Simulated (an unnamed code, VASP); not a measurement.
**One calculation of SiO2, two programs**

INCAR

```
PREC     = Accurate       # precision mode
ENCUT    = 600            # plane-wave cutoff, eV
EDIFF    = 1E-6           # SCF threshold, eV
ISMEAR   = 0              # smearing method
SIGMA    = 0.05           # smearing width, eV
LREAL    = F              # projectors in reciprocal space
LASPH    = T              # aspherical terms in the spheres
NELM     = 120            # most SCF steps
ALGO     = Normal         # electronic algorithm
ISIF     = 2              # what is computed and relaxed
LWAVE    = F              # write WAVECAR
LCHARG   = F              # write CHGCAR
GGA      = PE             # functional
NBANDS   = 25             # bands
GGA_COMPAT= F
```

The input KPOINTS:

```
Automatic mesh
0
Gamma
  6 6 6
```

POSCAR

```
SiO2
1.0
   -2.5133693064      2.5133693064      3.6893905427
    2.5133693064     -2.5133693064      3.6893905427
    2.5133693064      2.5133693064     -3.6893905427
Si O
2 4
Direct
    0.0000000000      0.0000000000      0.0000000000
    0.7500000000      0.2500000000      0.5000000000
    0.9776625614      0.7460787150      0.8930221330
    0.3750000000      0.2170112748      0.3420112748
    0.7829887252      0.1250000000      0.1579887252
    0.8750000000      0.0329887252      0.6579887252
```

Input for the unnamed code:

```yaml
crystal:
  lattice:
    - [-2.5133693064, 2.5133693064, 3.6893905427]
    - [2.5133693064, -2.5133693064, 3.6893905427]
    - [2.5133693064, 2.5133693064, -3.6893905427]
  atoms:
    - { symbol: Si, position: [0.0, 0.0, 0.0] }
    - { symbol: Si, position: [0.75, 0.25, 0.5] }
    - { symbol: O, position: [0.9776625614, 0.746078715, 0.893022133] }
    - { symbol: O, position: [0.375, 0.2170112748, 0.3420112748] }
    - { symbol: O, position: [0.7829887252, 0.125, 0.1579887252] }
    - { symbol: O, position: [0.875, 0.0329887252, 0.6579887252] }
basis:
  ecutwfc: 420
kpoints:
  mp_grid: { grid: [6, 6, 6] }
hamiltonian:
  xc: pbe
scf:
  occupations: { method: gaussian, width: 0.05 }
output:
  forces: true
  stress: true
  eigenvalues: true
```

Alike in both runs: task single point; functional PBE; k mesh 6 × 6 × 6; occupations gaussian, width 0.05 eV; no spin polarisation.

```csv
,VASP,unnamed code
version,VASP 6.6.1,unnamed code
potentials or method,"VASP PAW PBE potentials, release 64 (Si, O)","scalar-relativistic, plane waves, PAW"
plane-wave cutoff (eV),600,420
valence electrons in the cell,32,32
```

The unnamed code gave:

```
gap on the k mesh at the Fermi level (eV) : 4.90
least direct gap on the mesh (eV)         : 4.90
rms of the force components (eV/Å)        : 27.874
```

Problem. Which values does VASP return?

Solution. gap on the k mesh at the Fermi level (eV): 4.89; least direct gap on the mesh (eV): 4.89; rms of the force components (eV/Å): 25.153.

Atom by atom the forces differ by 2.732 eV/Å (rms over components). The functional is the same, so the differences come from potentials, cutoffs and numerics.

Time and hardware:

- unnamed code: 21 s of wall time on 1 thread of an Arm Neoverse V2, started by `dft run input.yaml --threads 1 --pin off --max-ram 2560MiB --backend cpu --events-out ev --progress --plain --runs-dir out`.

Each time is that of a single run on a host shared with other jobs, which can slow it. A time includes anything else that the run computed. The unnamed code was a development build. These times show the scale of the cost.
